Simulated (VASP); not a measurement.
# AlAs (F-43m) in VASP: G0W0 quasiparticle levels with PBE

Aim: the G0W0 quasiparticle levels of AlAs with PBE.

Program: VASP 6.6.1. These are calculated values, not measurements. Logs are shortened: lines on timing, memory, paths and dates and some standing lists are left out, and cuts for length are marked.

## (1) The cell of the first run

The structure is cubic, space group F-43m (No. 216). Conventional cell: a = 5.678 Å, b = 5.678 Å, c = 5.678 Å, α = 90.00°, β = 90.00°, γ = 90.00°. Al (site symmetry -43m) has 4 As at 2.46 Å within 3.2 Å. Within 3.2 Å of As (site symmetry -43m) lie 4 Al at 2.46 Å.

## (2) G0W0 quasiparticle levels, PBE

POSCAR reads:

```
AlAs
1.0
    0.0000000000      2.8389251757      2.8389251757
    2.8389251757      0.0000000000      2.8389251757
    2.8389251757      2.8389251757      0.0000000000
Al As
1 1
Direct
    0.0000000000      0.0000000000      0.0000000000
    0.2500000000      0.2500000000      0.2500000000
```

INCAR.step1 reads:

```
PREC = Accurate
ENCUT = 500
EDIFF = 1E-8
ISMEAR = 0
SIGMA = 0.01
LREAL = False
LASPH = True
NELM = 100
ALGO = Normal
LWAVE = True
LCHARG = False
GGA = PE
```

INCAR.step2 reads:

```
PREC = Accurate
ENCUT = 500
EDIFF = 1E-8
ISMEAR = 0
SIGMA = 0.01
LREAL = False
LASPH = True
NELM = 1
ALGO = Exact
LWAVE = True
LCHARG = False
GGA = PE
NBANDS = 254
LOPTICS = True
ISTART = 1
```

INCAR.step3 reads:

```
PREC = Accurate
ENCUT = 500
EDIFF = 1E-8
ISMEAR = 0
SIGMA = 0.01
LREAL = False
LASPH = True
ALGO = EVGW0
LWAVE = False
LCHARG = False
GGA = PE
NELMGW = 1
NBANDS = 254
ENCUTGW = 180.0
NOMEGA = 48
PRECFOCK = Fast
ISTART = 1
NBANDSGW = 12
```

KPOINTS reads:

```
Automatic mesh
0
Gamma
  6 6 6
```

Potentials or basis: VASP PAW PBE potentials, release 64 (Al_GW, As_GW).

Started as:

```sh
> cat potpaw_PBE.64/Al_GW/POTCAR potpaw_PBE.64/As_GW/POTCAR > POTCAR
> cp INCAR.step1 INCAR
> mpirun -np 1 vasp_std > vasp.out
> cp INCAR.step2 INCAR
> mpirun -np 1 vasp_std > vasp.out
> cp INCAR.step3 INCAR
> mpirun -np 1 vasp_std > vasp.out
```

OUTCAR:

```text
PREC = Accurate
   ENCUT = 500
   EDIFF = 1E-8
   ISMEAR = 0
   LREAL = False
   LASPH = True
   GGA = PE
   NELMGW = 1
   ENCUTGW = 180.0
   PRECFOCK = Fast
   ISTART = 1

 ion  position               nearest neighbor table
   1  0.000  0.000  0.000-   2 2.46   2 2.46   2 2.46   2 2.46
   2  0.250  0.250  0.250-   1 2.46   1 2.46   1 2.46   1 2.46

  LATTYP: Found a face centered cubic cell.
 ALAT       =     5.6778503514

  Lattice vectors:

 A1 = (   0.0000000000,   2.8389251757,   2.8389251757)
 A2 = (   2.8389251757,   0.0000000000,   2.8389251757)
 A3 = (   2.8389251757,   2.8389251757,   0.0000000000)

Analysis of symmetry for initial positions (statically):
=====================================================================
 Subroutine PRICEL returns:
 Original cell was already a primitive cell.

 Routine SETGRP: Setting up the symmetry group for a
 face centered cubic supercell.

 Subroutine GETGRP returns: Found 24 space group operations
 (whereof 24 operations were pure point group operations)
 out of a pool of 48 trial point group operations.

The static configuration has the point symmetry T_d .

Analysis of symmetry for dynamics (positions and initial velocities):
=====================================================================
 Subroutine PRICEL returns:
 Original cell was already a primitive cell.

 Routine SETGRP: Setting up the symmetry group for a
 face centered cubic supercell.

 Subroutine GETGRP returns: Found 24 space group operations
 (whereof 24 operations were pure point group operations)
 out of a pool of 48 trial point group operations.

The dynamic configuration has the point symmetry T_d .

 Subroutine INISYM returns: Found 24 space group operations
 (whereof 24 operations are pure point group operations),
 and found     1 'primitive' translations

----------------------------------------------------------------------------------------

                                     Primitive cell

  volume of cell :      45.7606

  direct lattice vectors                    reciprocal lattice vectors
     0.000000000  2.838925176  2.838925176    -0.176122993  0.176122993  0.176122993
     2.838925176  0.000000000  2.838925176     0.176122993 -0.176122993  0.176122993
     2.838925176  2.838925176  0.000000000     0.176122993  0.176122993 -0.176122993

  length of vectors
     4.014846486  4.014846486  4.014846486     0.305053973  0.305053973  0.305053973

  position of ions in fractional coordinates (direct lattice)
     0.000000000  0.000000000  0.000000000
     0.250000000  0.250000000  0.250000000

  ion indices of the primitive-cell ions
   primitive index   ion index
                 1           1
                 2           2

----------------------------------------------------------------------------------------

 KPOINTS: Automatic mesh

Automatic generation of k-mesh.
 Grid dimensions read from file:
 generate k-points for:    6    6    6

 Generating k-lattice:

  Cartesian coordinates                     Fractional coordinates (reciprocal lattice)
    -0.029353832  0.029353832  0.029353832     0.166666667  0.000000000  0.000000000
     0.029353832 -0.029353832  0.029353832     0.000000000  0.166666667  0.000000000
     0.029353832  0.029353832 -0.029353832     0.000000000  0.000000000  0.166666667

  Length of vectors
     0.050842329  0.050842329  0.050842329

  Shift w.r.t. Gamma in fractional coordinates (k-lattice)
     0.000000000  0.000000000  0.000000000

 Subroutine IBZKPT returns following result:
 ===========================================

 Found     16 irreducible k-points:

 Following reciprocal coordinates:
            Coordinates               Weight
  0.000000  0.000000  0.000000      1.000000
  0.166667  0.000000  0.000000      8.000000
  0.333333  0.000000  0.000000      8.000000
  0.500000  0.000000  0.000000      4.000000
  0.166667  0.166667  0.000000      6.000000
  0.333333  0.166667  0.000000     24.000000
[... 8 lines left out ...]
 -0.333333  0.333333  0.166667     24.000000
 -0.333333  0.500000  0.166667     12.000000
   k-points           NKPTS =     16   k-points in BZ     NKDIM =    216   number of bands    NBANDS=    254
   number of dos      NEDOS =    301   number of ions     NIONS =      2
   total plane-waves  NPLWV =  27000
   dimension x,y,z NGX =    30 NGY =   30 NGZ =   30
   dimension x,y,z NGXF=    60 NGYF=   60 NGZF=   60
   ions per type =               1   1
   NGX,Y,Z   is equivalent  to a cutoff of  12.42, 12.42, 12.42 a.u.
   NGXF,Y,Z  is equivalent  to a cutoff of  24.84, 24.84, 24.84 a.u.
 SYSTEM =  unknown system
   PREC   = accura    normal or accurate (medium, high low for compatibility)
   ISTART =      1    job   : 0-new  1-cont  2-samecut
   ICHARG =      0    charge: 1-file 2-atom 10-const
   ISPIN  =      1    spin polarized calculation?
   LNONCOLLINEAR =      F non collinear calculations
   LSORBIT =      F    spin-orbit coupling
   LASPH  =      T    aspherical Exc in radial PAW
   ENCUT  =  500.0 eV  36.75 Ry    6.06 a.u.   7.32  7.32  7.32*2*pi/ulx,y,z
   NELM   =     60;   NELMIN=  2; NELMDL=  0     # of ELM steps
   EDIFF  = 0.1E-07   stopping-criterion for ELM
   LREAL  =      F    real-space projection
   EDIFFG = 0.1E-06   stopping-criterion for IOM
   NSW    =      0    number of steps for IOM
   IBRION =     -1    ionic relax: 0-MD 1-quasi-New 2-CG
   NFREE  =      0    steps in history (QN), initial steepest desc. (CG)
   ISIF   =      0    stress and relaxation
   ISYM   =      3    0-nonsym 1-usesym 2-fastsym
   POTIM  = 0.5000    time-step for ionic-motion
   TEBEG  =    0.0;   TEEND  =   0.0 temperature during run
   PSTRESS=    0.0 pullay stress
   NELECT =       8.0000    total number of electrons
   NUPDOWN=      -1.0000    fix difference up-down
   EMIN   =  10.00;   EMAX   =-10.00  energy-range for DOS
   EFERMI =   0.00;   METHOD = LEGACY
   ISMEAR =     0;   SIGMA  =   0.01  broadening in eV -4-tet -1-fermi 0-gaus
   EFERMI_NEDOS =   21; number of points for ismear=-14 and -15
   IALGO  =     38    algorithm
   IMIX   =      4    mixing-type and parameters
     AMIX     =   0.40;   BMIX     =  1.00
     AMIX_MAG =   1.60;   BMIX_MAG =  1.00
  volume/ion in A,a.u.               =      22.88       154.40
  Fermi-wavevector in a.u.,A,eV,Ry     =   0.915393  1.729842 11.400923  0.837944
  Thomas-Fermi vector in A             =   2.040129
   LORBIT       =      0    0 simple, 1 ext, 2 COOP (PROOUT), +10 PAW based schemes
   GGA     = PE    functional components
   LHFCALC =     T    Hartree Fock is set to
   PRECFOCK=fast      Normal, Fast or Accurate (Low or Medium for compatibility)
   ENCUT4O =  -1.0   cutoff for four orbital integrals eV
   NKREDX  =     1    reduce k-point grid by
   NKREDY  =     1    reduce k-point grid by
   NKREDZ  =     1    reduce k-point grid by
   AEXX    =    1.0000 exact exchange contribution
   HFSCREEN=    0.0000 screening length (either q_TF or 0.3 A-1)
   HFSCREENC=   0.0000 screening length for correlation (either q_TF or 0.3 A-1)
   ENCUTFOCK=  -1.0 apply spherical cutoff to Coloumb kernel
   IVDW    =     0    specifies the selected vdW correction
   LEPSILON=     F    determine dielectric tensor
   LRPA    =     F    only Hartree local field effects (RPA)
   LRPAFORCE           =     F    calculate RPA forces
   ENCUTGW             = 180.0    cutoff for response function in eV
   ENCUTGWSOFT         = 144.0    soft cutoff for Coulomb kernel in GW response function in eV
   ENCUTLF             =  -1.0    cutoff for local field effects
   NELMGW              =     1    number of iterations in solving QP/BSE equation
   NELMHF              =     1    number of iterations in the inner HF iteration
   NKREDLFX            =     1    NKREDLFY  =   1   NKREDLFZ  =   1
 non-spin polarized calculation
 Gauss-broadening in eV      SIGMA  =   0.01
  energy-cutoff  :      500.00
  volume of cell :       45.76
 maximum number of plane-waves:      1211
 NGX is ok and might be reduce to    30
   NGX = 15   NGY = 15   NGZ = 15
 maximum number of plane-waves:       262

 QP shifts <psi_nk| G(iteration)W_0 |psi_nk>: iteration 1
 for sc-GW calculations column KS-energies equals QP-energies in previous step
 and V_xc(KS)=  KS-energies - (<T + V_ion + V_H > + <T+V_H+V_ion>^1  + <V_x>^1)

 k-point   1 :       0.0000    0.0000    0.0000
  band No.  KS-energies  QP-energies   sigma(KS)   V_xc(KS)     V^pw_x(r,r')   Z            occupation Imag(sigma)

      1      -8.4597      -9.0158     -11.7361     -10.8883     -17.8717       0.6559       2.0000       1.0623
      2       3.3579       2.6763     -12.1471     -11.2549     -13.0464       0.7639       2.0000       0.0166
      3       3.3579       2.6763     -12.1471     -11.2549     -13.0464       0.7639       2.0000       0.0166
      4       3.3579       2.6763     -12.1471     -11.2549     -13.0464       0.7639       2.0000       0.0166
      5       5.3324       5.6687      -9.4972      -9.9322      -5.8069       0.7732       0.0000      -0.1058
      6       7.6252       7.7581      -8.9550      -9.1313      -4.6251       0.7536       0.0000      -0.1078
      7       7.6252       7.7581      -8.9550      -9.1313      -4.6251       0.7536       0.0000      -0.1078
      8       7.6252       7.7581      -8.9550      -9.1313      -4.6251       0.7536       0.0000      -0.1078
      9      12.1744      12.1027      -7.6147      -7.5192      -2.2875       0.7502       0.0000      -0.2855
     10      12.3481      12.4226      -8.9570      -9.0573      -3.6698       0.7424       0.0000      -0.2543
     11      12.3481      12.4226      -8.9570      -9.0573      -3.6698       0.7424       0.0000      -0.2543
     12      14.7586      14.6438      -7.7689      -7.6145      -2.0184       0.7438       0.0000      -0.5252

 k-point   2 :       0.1667    0.0000    0.0000
  band No.  KS-energies  QP-energies   sigma(KS)   V_xc(KS)     V^pw_x(r,r')   Z            occupation Imag(sigma)

      1      -8.1944      -8.7477     -11.8015     -10.9689     -17.8315       0.6645       2.0000       1.0255
      2       1.2650       0.6038     -11.4081     -10.5163     -12.8911       0.7414       2.0000       0.0316
      3       3.0966       2.4070     -12.0288     -11.1238     -12.9964       0.7620       2.0000       0.0172
      4       3.0966       2.4070     -12.0288     -11.1238     -12.9964       0.7620       2.0000       0.0172
      5       6.1279       6.3675      -9.3023      -9.6147      -5.4388       0.7669       0.0000      -0.1023
      6       8.0585       8.1953      -9.0455      -9.2278      -4.5775       0.7501       0.0000      -0.1155
      7       8.0585       8.1953      -9.0455      -9.2278      -4.5775       0.7501       0.0000      -0.1155
      8       8.5065       8.6592      -9.5308      -9.7346      -5.0734       0.7492       0.0000      -0.1247
      9      11.5744      11.5988      -8.5645      -8.5972      -3.4377       0.7479       0.0000      -0.2311
     10      11.5744      11.5988      -8.5645      -8.5972      -3.4377       0.7479       0.0000      -0.2311
     11      13.0566      12.9425      -7.6097      -7.4571      -2.1049       0.7481       0.0000      -0.3578
     12      14.3392      14.2457      -7.8391      -7.7144      -2.1731       0.7494       0.0000      -0.4543
[... 196 lines left out ...]
      1      -6.6507      -7.1509     -12.4490     -11.7191     -17.8183       0.6853       2.0000       0.7695
      2      -1.7420      -2.4445     -10.9048      -9.8968     -13.9372       0.6969       2.0000       0.1853
      3       0.2132      -0.5412     -10.9077      -9.8691     -12.9303       0.7264       2.0000       0.0589
      4       1.3495       0.6064     -11.2322     -10.2322     -12.7501       0.7431       2.0000       0.0311
      5       7.2800       7.3265      -8.8752      -8.9363      -4.7160       0.7609       0.0000      -0.1072
      6       7.9173       8.0328      -8.7887      -8.9417      -4.3695       0.7553       0.0000      -0.1207
      7      10.0231      10.1661      -9.4706      -9.6650      -4.4416       0.7355       0.0000      -0.1851
      8      10.7332      10.7802      -8.7850      -8.8488      -3.6074       0.7374       0.0000      -0.2139
      9      11.6578      11.7638      -9.3165      -9.4619      -3.8039       0.7286       0.0000      -0.2820
     10      14.7829      14.8013      -9.2012      -9.2264      -3.0687       0.7292       0.0000      -0.5448
     11      16.0519      16.1215      -9.5727      -9.6672      -3.3500       0.7369       0.0000      -0.6269
     12      16.8231      16.7467      -8.1109      -8.0080      -2.1099       0.7431       0.0000      -0.6297

 k-point  16 :      -0.3333    0.5000    0.1667
  band No.  KS-energies  QP-energies   sigma(KS)   V_xc(KS)     V^pw_x(r,r')   Z            occupation Imag(sigma)

      1      -6.4924      -6.9824     -12.5294     -11.8162     -17.8313       0.6870       2.0000       0.7433
      2      -1.8139      -2.5121     -10.9559      -9.9516     -14.0416       0.6952       2.0000       0.1947
      3       0.4500      -0.3154     -11.0295      -9.9789     -12.9621       0.7285       2.0000       0.0515
      4       0.6939      -0.0571     -10.9106      -9.8871     -12.6643       0.7338       2.0000       0.0424
      5       6.5260       6.5338      -8.5421      -8.5522      -4.5367       0.7674       0.0000      -0.1047
      6       7.4519       7.5468      -8.9851      -9.1098      -4.7866       0.7606       0.0000      -0.1066
      7      10.4366      10.5526      -8.9849      -9.1431      -3.7217       0.7333       0.0000      -0.2215
      8      11.1361      11.2378      -9.3396      -9.4781      -4.0784       0.7345       0.0000      -0.2316
      9      13.8798      13.9402      -9.5455      -9.6296      -3.3386       0.7175       0.0000      -0.4946
     10      15.5757      15.6508      -9.9446     -10.0470      -3.7047       0.7336       0.0000      -0.5912
     11      15.8576      15.9080      -9.2853      -9.3541      -2.9786       0.7328       0.0000      -0.6473
     12      17.0991      17.2067      -9.4851      -9.6308      -3.1914       0.7386       0.0000      -0.7123
```

Wall time 21 min (1 thread of Intel Xeon Platinum 8488C (Sapphire Rapids), shared host); peak memory 1.5 GiB.

What came out:

```
Quasiparticle gap                                   : 2.10 eV
Least direct quasiparticle gap                      : 2.99 eV
Band gap of the starting levels on the mesh         : 1.45 eV
Least direct gap of the starting levels on the mesh : 1.97 eV
```

Caveat: bands, screening cutoff and mesh are small and nothing is extrapolated, so the quasiparticle values aren't converged.
